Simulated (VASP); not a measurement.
# Na (Pmmm) in VASP: single point with r2SCAN

Aim: the single point of Na with r2SCAN.

Program: VASP 6.6.1. These are calculated values, not measurements. Logs are shortened: lines on timing, memory, paths and dates and some standing lists are left out, and cuts for length are marked.

### Step 1. The cell of the first run

It takes space group Pmmm (No. 47, orthorhombic). Conventional cell: a = 9.000 Å, b = 9.500 Å, c = 10.000 Å, α = 90.00°, β = 90.00°, γ = 90.00°.

### Step 2. Single point, r2SCAN, collinear spin

POSCAR reads:

```
Na
1.0
    9.0000000000      0.0000000000      0.0000000000
    0.0000000000      9.5000000000      0.0000000000
    0.0000000000      0.0000000000     10.0000000000
Na
1
Direct
    0.5000000000      0.5000000000      0.5000000000
```

INCAR.step1 reads:

```
SYSTEM = Na
PREC = Accurate ; ENCUT = 550
ISMEAR = -1 ; SIGMA = 0.01
LREAL = .False. ; LASPH = .True.
NELM = 200 ; ISPIN = 2
MAGMOM = 1 ; NBANDS = 14
GGA = PE ; ALGO = Normal
EDIFF = 1E-5 ; LWAVE = .True.
LCHARG = .False. ; GGA_COMPAT = .False.
```

INCAR.step2 reads:

```
SYSTEM = Na
PREC = Accurate ; ENCUT = 550
EDIFF = 1E-6 ; ISMEAR = -1
SIGMA = 0.01 ; LREAL = .False.
LASPH = .True. ; NELM = 200
ALGO = Normal ; ISIF = 2
LWAVE = .False. ; LCHARG = .False.
ISPIN = 2 ; MAGMOM = 1
LORBIT = 11 ; METAGGA = R2SCAN
LMIXTAU = .True. ; NBANDS = 14
ISTART = 1 ; GGA_COMPAT = .False.
```

KPOINTS reads:

```
Automatic mesh
0
Gamma
  1 1 1
  0 0 0
```

Potentials or basis: VASP PAW PBE potentials, release 64 (Na_pv).

Launch:

```
$ cat potpaw_PBE.64/Na_pv/POTCAR > POTCAR
$ cp INCAR.step1 INCAR
$ mpirun -np 1 vasp_gam > vasp.out
$ cp INCAR.step2 INCAR
$ mpirun -np 1 vasp_gam > vasp.out
```

OUTCAR:

```text
SYSTEM = Na
   PREC = Accurate
   ENCUT = 550
   EDIFF = 1E-6
   ISMEAR = -1
   LREAL = .False.
   LASPH = .True.
   NELM = 200
   ISIF = 2
   ISPIN = 2
   LORBIT = 11
   METAGGA = R2SCAN
   ISTART = 1

 ion  position               nearest neighbor table
   1  0.500  0.500  0.500-

  LATTYP: Found a simple orthorhombic cell.
 ALAT       =     9.0000000000
 B/A-ratio  =     1.0555555556
 C/A-ratio  =     1.1111111111

  Lattice vectors:

 A1 = (   9.0000000000,   0.0000000000,   0.0000000000)
 A2 = (   0.0000000000,   9.5000000000,   0.0000000000)
 A3 = (   0.0000000000,   0.0000000000,  10.0000000000)

Analysis of symmetry for initial positions (statically):
=====================================================================
 Subroutine PRICEL returns:
 Original cell was already a primitive cell.

 Routine SETGRP: Setting up the symmetry group for a
 simple orthorhombic supercell.

 Subroutine GETGRP returns: Found  8 space group operations
 (whereof  8 operations were pure point group operations)
 out of a pool of  8 trial point group operations.

The static configuration has the point symmetry D_2h.

Analysis of symmetry for dynamics (positions and initial velocities):
=====================================================================
 Subroutine PRICEL returns:
 Original cell was already a primitive cell.

 Routine SETGRP: Setting up the symmetry group for a
 simple orthorhombic supercell.

 Subroutine GETGRP returns: Found  8 space group operations
 (whereof  8 operations were pure point group operations)
 out of a pool of  8 trial point group operations.

The dynamic configuration has the point symmetry D_2h.

Analysis of structural, dynamic, and magnetic symmetry:
=====================================================================
 Subroutine PRICEL returns:
 Original cell was already a primitive cell.

 Routine SETGRP: Setting up the symmetry group for a
 simple orthorhombic supercell.

 Subroutine GETGRP returns: Found  8 space group operations
 (whereof  8 operations were pure point group operations)
 out of a pool of  8 trial point group operations.

The overall configuration has the point symmetry D_2h.

 Subroutine INISYM returns: Found  8 space group operations
 (whereof  8 operations are pure point group operations),
 and found     1 'primitive' translations

----------------------------------------------------------------------------------------

                                     Primitive cell

  volume of cell :     855.0000

  direct lattice vectors                    reciprocal lattice vectors
     9.000000000  0.000000000  0.000000000     0.111111111  0.000000000  0.000000000
     0.000000000  9.500000000  0.000000000     0.000000000  0.105263158  0.000000000
     0.000000000  0.000000000 10.000000000     0.000000000  0.000000000  0.100000000

  length of vectors
     9.000000000  9.500000000 10.000000000     0.111111111  0.105263158  0.100000000

  position of ions in fractional coordinates (direct lattice)
     0.500000000  0.500000000  0.500000000

  ion indices of the primitive-cell ions
   primitive index   ion index
                 1           1

----------------------------------------------------------------------------------------

 KPOINTS: Automatic mesh

Automatic generation of k-mesh.
 Grid dimensions read from file:
 generate k-points for:    1    1    1

 Generating k-lattice:

  Cartesian coordinates                     Fractional coordinates (reciprocal lattice)
     0.111111111  0.000000000  0.000000000     1.000000000  0.000000000  0.000000000
     0.000000000  0.105263158  0.000000000     0.000000000  1.000000000  0.000000000
     0.000000000  0.000000000  0.100000000     0.000000000  0.000000000  1.000000000

  Length of vectors
     0.111111111  0.105263158  0.100000000

  Shift w.r.t. Gamma in fractional coordinates (k-lattice)
     0.000000000  0.000000000  0.000000000

 Subroutine IBZKPT returns following result:
 ===========================================

 Found      1 irreducible k-points:

 Following reciprocal coordinates:
            Coordinates               Weight
  0.000000  0.000000  0.000000      1.000000
   k-points           NKPTS =      1   k-points in BZ     NKDIM =      1   number of bands    NBANDS=     14
   number of dos      NEDOS =    301   number of ions     NIONS =      1
   total plane-waves  NPLWV = 448000
   dimension x,y,z NGX =    70 NGY =   80 NGZ =   80
   dimension x,y,z NGXF=   140 NGYF=  160 NGZF=  160
   ions per type =               1
   NGX,Y,Z   is equivalent  to a cutoff of  12.93, 14.00, 13.30 a.u.
   NGXF,Y,Z  is equivalent  to a cutoff of  25.86, 28.00, 26.60 a.u.
 SYSTEM =  Na
   PREC   = accura    normal or accurate (medium, high low for compatibility)
   ISTART =      1    job   : 0-new  1-cont  2-samecut
   ICHARG =      0    charge: 1-file 2-atom 10-const
   ISPIN  =      2    spin polarized calculation?
   LNONCOLLINEAR =      F non collinear calculations
   LSORBIT =      F    spin-orbit coupling
   LASPH  =      T    aspherical Exc in radial PAW
   ENCUT  =  550.0 eV  40.42 Ry    6.36 a.u.  17.21 18.17 19.12*2*pi/ulx,y,z
   NELM   =    200;   NELMIN=  2; NELMDL=  0     # of ELM steps
   EDIFF  = 0.1E-05   stopping-criterion for ELM
   LREAL  =      F    real-space projection
   EDIFFG = 0.1E-04   stopping-criterion for IOM
   NSW    =      0    number of steps for IOM
   IBRION =     -1    ionic relax: 0-MD 1-quasi-New 2-CG
   NFREE  =      0    steps in history (QN), initial steepest desc. (CG)
   ISIF   =      2    stress and relaxation
   ISYM   =      2    0-nonsym 1-usesym 2-fastsym
   POTIM  = 0.5000    time-step for ionic-motion
   TEBEG  =    0.0;   TEEND  =   0.0 temperature during run
   PSTRESS=    0.0 pullay stress
   NELECT =       7.0000    total number of electrons
   NUPDOWN=      -1.0000    fix difference up-down
   EMIN   =  10.00;   EMAX   =-10.00  energy-range for DOS
   EFERMI =   0.00;   METHOD = LEGACY
   ISMEAR =    -1;   SIGMA  =   0.01  broadening in eV -4-tet -1-fermi 0-gaus
   EFERMI_NEDOS =   21; number of points for ismear=-14 and -15
   IALGO  =     38    algorithm
   IMIX   =      4    mixing-type and parameters
     AMIX     =   0.40;   BMIX     =  1.00
     AMIX_MAG =   1.60;   BMIX_MAG =  1.00
  volume/ion in A,a.u.               =     855.00      5769.82
  Fermi-wavevector in a.u.,A,eV,Ry     =   0.329953  0.623521  1.481253  0.108869
  Thomas-Fermi vector in A             =   1.224842
   LORBIT       =     11    0 simple, 1 ext, 2 COOP (PROOUT), +10 PAW based schemes
   METAGGA = R2SCAN    functional components
   LHFCALC =     F    Hartree Fock is set to
   AEXX    =    0.0000 exact exchange contribution
   IVDW    =     0    specifies the selected vdW correction
   LEPSILON=     F    determine dielectric tensor
   LRPA    =     F    only Hartree local field effects (RPA)
 spin polarized calculation
  energy-cutoff  :      550.00
  volume of cell :      855.00
 maximum number of plane-waves:     12519
 NGX is ok and might be reduce to    70

 number of electron       6.9999997 magnetization       1.0000000

 Free energy of the ion-electron system (eV)
  ---------------------------------------------------
  ext. energy  EPLUGINS =         0.00000000
  ---------------------------------------------------
  free energy    TOTEN  =        -2.52826461 eV

  energy without entropy =       -2.52826461  energy(sigma->0) =       -2.52826461

 E-fermi :  -2.7073     XC(G=0):  -1.3099

 val. band max:       -3.0130788939   @ k =   0.0000   0.0000   0.0000
 cond. band min:      -1.7294579825   @ k =   0.0000   0.0000   0.0000
 fundamental gap:      1.2836209114
 Fermi energy:        -2.7073307301

 spin component 1

 k-point     1 :       0.0000    0.0000    0.0000
  band No.  band energies     occupation
      1     -29.6080      1.00000
      2     -29.6070      1.00000
      3     -29.6067      1.00000
      4      -3.0131      1.00000
      5      -0.6166      0.00000
      6      -0.5557      0.00000
      7      -0.4782      0.00000
      8      -0.0448      0.00000
      9       0.6584      0.00000
     10       0.7001      0.00000
     11       1.8193      0.00000
     12       1.8549      0.00000
     13       1.9371      0.00000
     14       1.9571      0.00000
 Fermi energy:        -2.7073307301

 spin component 2

 k-point     1 :       0.0000    0.0000    0.0000
  band No.  band energies     occupation
      1     -29.5464      1.00000
      2     -29.5458      1.00000
      3     -29.5457      1.00000
      4      -1.7295      0.00000
      5      -0.1293      0.00000
      6      -0.0466      0.00000
      7       0.0368      0.00000
      8       0.0374      0.00000
      9       0.4045      0.00000
     10       0.4518      0.00000
     11       1.6269      0.00000
     12       1.7012      0.00000
     13       1.8143      0.00000
     14       1.8793      0.00000

------------------------ aborting loop because EDIFF is reached ----------------------------------------

  FORCE on cell =-STRESS in cart. coord.  units (eV):
  Direction    XX          YY          ZZ          XY          YZ          ZX
  --------------------------------------------------------------------------------------
  -------------------------------------------------------------------------------------
  Total       -0.2047785     -0.1298594     -0.1024382      0.0000000      0.0000000      0.0000000
  in kB       -0.3837326     -0.2433425     -0.1919581      0.0000000      0.0000000      0.0000000
  external PRESSURE =      -0.2730111 kB  Pullay stress =       0.0000000 kB

 VOLUME and BASIS-vectors are now :
 -----------------------------------------------------------------------------
  energy-cutoff  :      550.00
  volume of cell :      855.00
      direct lattice vectors                 reciprocal lattice vectors
     9.000000000  0.000000000  0.000000000     0.111111111  0.000000000  0.000000000
     0.000000000  9.500000000  0.000000000     0.000000000  0.105263158  0.000000000
     0.000000000  0.000000000 10.000000000     0.000000000  0.000000000  0.100000000

 POSITION                                       TOTAL-FORCE (eV/Angst)
 -----------------------------------------------------------------------------------
      4.50000      4.75000      5.00000         0.000000      0.000000      0.000000
 -----------------------------------------------------------------------------------
    total drift:                                0.000000     -0.000000      0.000000

  FREE ENERGIE OF THE ION-ELECTRON SYSTEM (eV)
  ---------------------------------------------------
  free  energy   TOTEN  =        -2.5282646086 eV

  energy  without entropy=       -2.5282646086  energy(sigma->0) =       -2.52826461

 total charge

# of ion       s       p       d       tot
------------------------------------------
    1        0.105   5.946   0.000   6.050

 magnetization (x)

# of ion       s       p       d       tot
------------------------------------------
    1        0.105  -0.001   0.000   0.103
```

It took 5.2 min on 1 thread of AMD EPYC 7R13 (Zen 3), shared host; peak memory 1.4 GiB.

Results:

- Free energy: -2.5283 eV
- Pressure: 0.0 GPa
- Net moment: 1.00 μB per cell
- Site moments: Na +0.10 μB
- Valence electrons inside the program's atomic spheres: Na 6.05

Caveat: the nearest neighbours stand farther apart than a usual bond; the PAW data sets were made with another functional, which shifts forces and pressure a little.
